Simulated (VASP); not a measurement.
# Tc (Fm-3m) in VASP: a series of runs, part 2 of 2

VASP 6.6.1. The steps go on from the part before.

## Step 4: Relaxation of cell and atoms, PBEsol

This run uses another cell than the first one, of 14.27 Å³/atom.

Input file INCAR:

```
  PREC = Accurate
  ENCUT = 500
  EDIFF = 1E-7
  ISMEAR = 1
  SIGMA = 0.05
  LREAL = False
  LASPH = True
  NELM = 120
  ALGO = Normal
  ISIF = 3
  LWAVE = False
  LCHARG = False
  GGA = PS
  IBRION = 2
  NSW = 80
  EDIFFG = -0.01
  GGA_COMPAT = False
  NELMIN = 4
```

Input file KPOINTS:

```
Automatic mesh
0
Gamma
  5 5 5
```

Input file POSCAR:

```
Tc
1.0
    3.8500000000      0.0000000000      0.0000000000
    0.0000000000      3.8500000000      0.0000000000
    0.0000000000      0.0000000000      3.8500000000
Tc
4
Direct
    0.0000000000      0.0000000000      0.0000000000
    0.0000000000      0.5000000000      0.5000000000
    0.5000000000      0.0000000000      0.5000000000
    0.5000000000      0.5000000000      0.0000000000
```

Potentials or basis: VASP PAW PBE potentials, release 64 (Tc_pv).

Launch:

```sh
> cat potpaw_PBE.64/Tc_pv/POTCAR > POTCAR
> mpirun -np 1 vasp_std > vasp.out
```

OUTCAR:

```text
PREC = Accurate
   ENCUT = 500
   EDIFF = 1E-7
   ISMEAR = 1
   LREAL = False
   LASPH = True
   NELM = 120
   ISIF = 3
   GGA = PS
   IBRION = 2
   NSW = 80
   EDIFFG = -0.01
   NELMIN = 4

 ion  position               nearest neighbor table
   1  0.000  0.000  0.000-   2 2.72   3 2.72   4 2.72   2 2.72   3 2.72   2 2.72   4 2.72   2 2.72
                             3 2.72   4 2.72   3 2.72   4 2.72
   2  0.000  0.500  0.500-   1 2.72   3 2.72   4 2.72   1 2.72   4 2.72   1 2.72   3 2.72   1 2.72
                             3 2.72   4 2.72   4 2.72   3 2.72
   3  0.500  0.000  0.500-   1 2.72   2 2.72   4 2.72   1 2.72   4 2.72   2 2.72   4 2.72   4 2.72
                             1 2.72   2 2.72   1 2.72   2 2.72
   4  0.500  0.500  0.000-   1 2.72   2 2.72   3 2.72   2 2.72   3 2.72   1 2.72   3 2.72   3 2.72
                             1 2.72   2 2.72   2 2.72   1 2.72

  LATTYP: Found a simple cubic cell.
 ALAT       =     3.8500000000

  Lattice vectors:

 A1 = (   3.8500000000,   0.0000000000,   0.0000000000)
 A2 = (   0.0000000000,   3.8500000000,   0.0000000000)
 A3 = (   0.0000000000,   0.0000000000,   3.8500000000)

Analysis of symmetry for initial positions (statically):
=====================================================================
 Subroutine PRICEL returns following result:

  LATTYP: Found a face centered cubic cell.
 ALAT       =     3.8500000000

  Lattice vectors:

 A1 = (   1.9250000000,  -1.9250000000,   0.0000000000)
 A2 = (   1.9250000000,   0.0000000000,   1.9250000000)
 A3 = (   0.0000000000,  -1.9250000000,   1.9250000000)

   4 primitive cells build up your supercell.

 Routine SETGRP: Setting up the symmetry group for a
 simple cubic supercell.

 Subroutine GETGRP returns: Found 48 space group operations
 (whereof 48 operations were pure point group operations)
 out of a pool of 48 trial point group operations.

The static configuration has the point symmetry O_h .

Analysis of symmetry for dynamics (positions and initial velocities):
=====================================================================
 Subroutine PRICEL returns following result:

  LATTYP: Found a face centered cubic cell.
 ALAT       =     3.8500000000

  Lattice vectors:

 A1 = (   1.9250000000,  -1.9250000000,   0.0000000000)
 A2 = (   1.9250000000,   0.0000000000,   1.9250000000)
 A3 = (   0.0000000000,  -1.9250000000,   1.9250000000)

   4 primitive cells build up your supercell.

 Routine SETGRP: Setting up the symmetry group for a
 simple cubic supercell.

 Subroutine GETGRP returns: Found 48 space group operations
 (whereof 48 operations were pure point group operations)
 out of a pool of 48 trial point group operations.

The dynamic configuration has the point symmetry O_h .

 Subroutine INISYM returns: Found 48 space group operations
 (whereof 48 operations are pure point group operations),
 and found     4 'primitive' translations

----------------------------------------------------------------------------------------

                                     Primitive cell

  volume of cell :      14.2667

  direct lattice vectors                    reciprocal lattice vectors
     1.925000000 -1.925000000  0.000000000     0.259740260 -0.259740260 -0.259740260
[... 25 lines left out ...]
     0.000000000  0.051948052  0.000000000     0.000000000  0.200000000  0.000000000
     0.000000000  0.000000000  0.051948052     0.000000000  0.000000000  0.200000000

  Length of vectors
     0.051948052  0.051948052  0.051948052

  Shift w.r.t. Gamma in fractional coordinates (k-lattice)
     0.000000000  0.000000000  0.000000000

 Subroutine IBZKPT returns following result:
 ===========================================

 Found     10 irreducible k-points:

 Following reciprocal coordinates:
            Coordinates               Weight
  0.000000  0.000000  0.000000      1.000000
  0.200000  0.000000  0.000000      6.000000
  0.400000  0.000000  0.000000      6.000000
  0.200000  0.200000  0.000000     12.000000
  0.400000  0.200000  0.000000     24.000000
  0.400000  0.400000  0.000000     12.000000
  0.200000  0.200000  0.200000      8.000000
  0.400000  0.200000  0.200000     24.000000
  0.400000  0.400000  0.200000     24.000000
  0.400000  0.400000  0.400000      8.000000
   k-points           NKPTS =     10   k-points in BZ     NKDIM =     10   number of bands    NBANDS=     31
   number of dos      NEDOS =    301   number of ions     NIONS =      4
   total plane-waves  NPLWV =  21952
   dimension x,y,z NGX =    28 NGY =   28 NGZ =   28
   dimension x,y,z NGXF=    56 NGYF=   56 NGZF=   56
   ions per type =               4
   NGX,Y,Z   is equivalent  to a cutoff of  12.09, 12.09, 12.09 a.u.
   NGXF,Y,Z  is equivalent  to a cutoff of  24.18, 24.18, 24.18 a.u.
 SYSTEM =  unknown system
   PREC   = accura    normal or accurate (medium, high low for compatibility)
   ISTART =      0    job   : 0-new  1-cont  2-samecut
   ICHARG =      2    charge: 1-file 2-atom 10-const
   ISPIN  =      1    spin polarized calculation?
   LNONCOLLINEAR =      F non collinear calculations
   LSORBIT =      F    spin-orbit coupling
   LASPH  =      T    aspherical Exc in radial PAW
   ENCUT  =  500.0 eV  36.75 Ry    6.06 a.u.   7.02  7.02  7.02*2*pi/ulx,y,z
   NELM   =    120;   NELMIN=  4; NELMDL= -5     # of ELM steps
   EDIFF  = 0.1E-06   stopping-criterion for ELM
   LREAL  =      F    real-space projection
   EDIFFG = -.1E-01   stopping-criterion for IOM
   NSW    =     80    number of steps for IOM
   IBRION =      2    ionic relax: 0-MD 1-quasi-New 2-CG
   NFREE  =      1    steps in history (QN), initial steepest desc. (CG)
   ISIF   =      3    stress and relaxation
   ISYM   =      2    0-nonsym 1-usesym 2-fastsym
   POTIM  = 0.5000    time-step for ionic-motion
   TEBEG  =    0.0;   TEEND  =   0.0 temperature during run
   PSTRESS=    0.0 pullay stress
   NELECT =      52.0000    total number of electrons
   NUPDOWN=      -1.0000    fix difference up-down
   EMIN   =  10.00;   EMAX   =-10.00  energy-range for DOS
   EFERMI =   0.00;   METHOD = LEGACY
   ISMEAR =     1;   SIGMA  =   0.05  broadening in eV -4-tet -1-fermi 0-gaus
   EFERMI_NEDOS =   21; number of points for ismear=-14 and -15
   IALGO  =     38    algorithm
   IMIX   =      4    mixing-type and parameters
     AMIX     =   0.40;   BMIX     =  1.00
     AMIX_MAG =   1.60;   BMIX_MAG =  1.00
  volume/ion in A,a.u.               =      14.27        96.28
  Fermi-wavevector in a.u.,A,eV,Ry     =   1.587140  2.999260 34.273254  2.519013
  Thomas-Fermi vector in A             =   2.686343
   LORBIT       =      0    0 simple, 1 ext, 2 COOP (PROOUT), +10 PAW based schemes
   GGA     = PS    functional components
   LHFCALC =     F    Hartree Fock is set to
   AEXX    =    0.0000 exact exchange contribution
   IVDW    =     0    specifies the selected vdW correction
   LEPSILON=     F    determine dielectric tensor
   LRPA    =     F    only Hartree local field effects (RPA)
 conjugate gradient relaxation of ions
 non-spin polarized calculation
 Methfessel and Paxton  Order N= 1 SIGMA  =   0.05
  energy-cutoff  :      500.00
  volume of cell :       57.07
 maximum number of plane-waves:      1462
   NGX = 15   NGY = 15   NGZ = 15

--------------------------------------- Ionic step        1  -------------------------------------------

 number of electron      51.9999984 magnetization

 Free energy of the ion-electron system (eV)
  ---------------------------------------------------
  ext. energy  EPLUGINS =         0.00000000
  ---------------------------------------------------
  free energy    TOTEN  =       -44.60471348 eV

  energy without entropy =      -44.60495611  energy(sigma->0) =      -44.60479436

------------------------ aborting loop because EDIFF is reached ----------------------------------------

  FORCE on cell =-STRESS in cart. coord.  units (eV):
  Direction    XX          YY          ZZ          XY          YZ          ZX
  --------------------------------------------------------------------------------------
  -------------------------------------------------------------------------------------
  Total       -1.4681570     -1.4681570     -1.4681570      0.0000000      0.0000000     -0.0000000
  in kB      -41.2193269    -41.2193269    -41.2193269      0.0000000      0.0000000     -0.0000000
  external PRESSURE =     -41.2193269 kB  Pullay stress =       0.0000000 kB
[... 63 lines left out ...]
--------------------------------------- Ionic step        3  -------------------------------------------

 number of electron      51.9999985 magnetization

 Free energy of the ion-electron system (eV)
  ---------------------------------------------------
  ext. energy  EPLUGINS =         0.00000000
  ---------------------------------------------------
  free energy    TOTEN  =       -44.61432865 eV

  energy without entropy =      -44.61396884  energy(sigma->0) =      -44.61420871

 E-fermi :  12.9472     XC(G=0): -14.0400

 val. band max:       12.9016898448   @ k =   0.4000   0.4000   0.4000
 cond. band min:      12.9478844929   @ k =   0.4000   0.2000   0.0000
 fundamental gap:      0.0461946481
 Fermi energy:        12.9471795267

 k-point     1 :       0.0000    0.0000    0.0000
  band No.  band energies     occupation
      1     -26.5634      2.00000
      2     -26.5634      2.00000
      3     -26.5634      2.00000
      4     -25.7833      2.00000
      5     -25.7833      2.00000
      6     -25.7833      2.00000
[... 360 lines left out ...]
  FREE ENERGIE OF THE ION-ELECTRON SYSTEM (eV)
  ---------------------------------------------------
  free  energy   TOTEN  =       -44.6143286451 eV

  energy  without entropy=      -44.6139688354  energy(sigma->0) =      -44.61420871

 reached required accuracy - stopping structural energy minimisation
```

Run time: 47 s. Hardware: 1 thread of Intel Xeon 8481C, shared host; peak memory 0.16 GiB.

What came out:

| Quantity | Value |
| --- | --- |
| Free energy | -44.6143 eV |
| Relaxed volume | 14.09 Å³/atom |
| Relaxed cell | a = 3.834 Å, b = 3.834 Å, c = 3.834 Å, α = 90.00°, β = 90.00°, γ = 90.00° |
| Space group after relaxing (to 0.1 Å) | Fm-3m (No. 225) |
| Energy gained by relaxing | 2.4 meV/atom |
| Ionic steps | 3 |
| Pressure after relaxing | -0.1 GPa |
| Band gap on the k mesh | zero (bands 26 and 27 overlap by 3.77 eV) |

The path:
```csv
step,energy change (eV),largest force (eV/Å),pressure (GPa),volume (Å³)
1,0.0000,0.0000,-4.12,57.07
2,0.0870,0.0000,14.25,54.09
3,-0.0096,0.0000,-0.08,56.34
```

Final structure:
```yaml
crystal:
  lattice:
    - [3.83367, 0.00000, 0.00000]
    - [0.00000, 3.83367, 0.00000]
    - [0.00000, 0.00000, 3.83367]
  atoms:
    - { symbol: Tc, position: [0.00000, 0.00000, 0.00000] }
    - { symbol: Tc, position: [0.00000, 0.50000, 0.50000] }
    - { symbol: Tc, position: [0.50000, 0.00000, 0.50000] }
    - { symbol: Tc, position: [0.50000, 0.50000, 0.00000] }
```

Levels at points of the mesh, in eV from the Fermi level:
```csv
k point,band 22,band 23,band 24,band 25,band 26,band 27,band 28,band 29
"(0.00, 0.00, 0.00)",-1.82,0.87,0.87,2.92,2.92,2.92,3.60,3.60
```

Caveat: the PAW data sets were made with another functional, which shifts forces and pressure a little.

## Step 5: Overview

```tsv
task	cell	gap on the mesh (eV)	pressure (GPa)	relaxed volume (Å³/atom)
relaxation of cell and atoms	relaxed from a = 3.836 Å, 4 atoms	none	0.0	14.08
single point	a = 3.836 Å, 4 atoms	none	-0.8	-
relaxation of cell and atoms	relaxed from a = 3.850 Å, 4 atoms	none	-0.1	14.09
```

Alike in all rows: level PBEsol; potentials or basis VASP PAW PBE potentials, release 64 (Tc_pv); no spin polarisation; k mesh 5 × 5 × 5; cutoff (eV) 500; smearing methfessel-paxton 0.05 eV.

Caveats: the PAW data sets were made with another functional, which shifts forces and pressure a little.

Total energies depend on the potentials used, so only differences within one code and one set of settings carry meaning.

The gap in the log of VASP goes by the Fermi energy; the results here count the filled bands.